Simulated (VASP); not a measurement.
Set up this calculation in VASP 6.6.1, as the native input.

```yaml
Task: single point
Functional: PBE
Potentials_or_basis: VASP PAW PBE potentials, release 64 (Ga_d, Sb)
Cutoff: 500 eV
k_mesh: 6 × 4 × 4
Occupations: gaussian, width 0.2 eV
Spin: no spin polarisation
Dipole_correction: no
Further_INCAR_settings: ALGO = Normal; EDIFF = 1e-06; NBANDS = 32
```

The structure of GaSb2 lies in POSCAR:

```
GaSb2
1.0
    3.2010502241      0.0000000000      0.0000000000
    0.0000000000      5.5443816258      0.0000000000
    0.0000000000      0.0000000000      8.9393806574
Ga Sb
2 4
Direct
    0.0000000000      0.0000000000      0.5000000000
    0.5000000000      0.5000000000      0.5000000000
    0.5000000000      0.5000000000      0.8251915665
    0.0000000000      0.0000000000      0.8251915665
    0.0000000000      0.0000000000      0.1748084335
    0.5000000000      0.5000000000      0.1748084335
```

The input as run:

INCAR

```
SYSTEM = GaSb2
ALGO = Normal ; EDIFF = 1E-6
ENCUT = 500 ; GGA = PE
GGA_COMPAT = .FALSE. ; ISIF = 2
ISMEAR = 0 ; LASPH = .TRUE.
LCHARG = .FALSE. ; LREAL = .FALSE.
LWAVE = .FALSE. ; NBANDS = 32
NELM = 120 ; PREC = Accurate
SIGMA = 0.2
```

KPOINTS

```
k-points
0
G
  6 4 4
  0 0 0
```

Potentials or basis: VASP PAW PBE potentials, release 64 (Ga_d, Sb).

Command:

```console
$ cat potpaw_PBE.64/Ga_d/POTCAR potpaw_PBE.64/Sb/POTCAR > POTCAR
$ mpirun -np 1 vasp_std > vasp.out
```

Results of the run:

```
Pressure               : 0.0 GPa
Largest force          : 0.043 eV/Å
Band gap on the k mesh : zero (bands 23 and 24 overlap by 3.82 eV)
```

Caveat: spin-orbit coupling is left out, which moves the levels of the heavy elements.

Wall time 2.4 min on 1 thread of Intel(R) Xeon(R) Processor (Emerald Rapids), with other jobs on the host, peak memory 0.32 GiB.
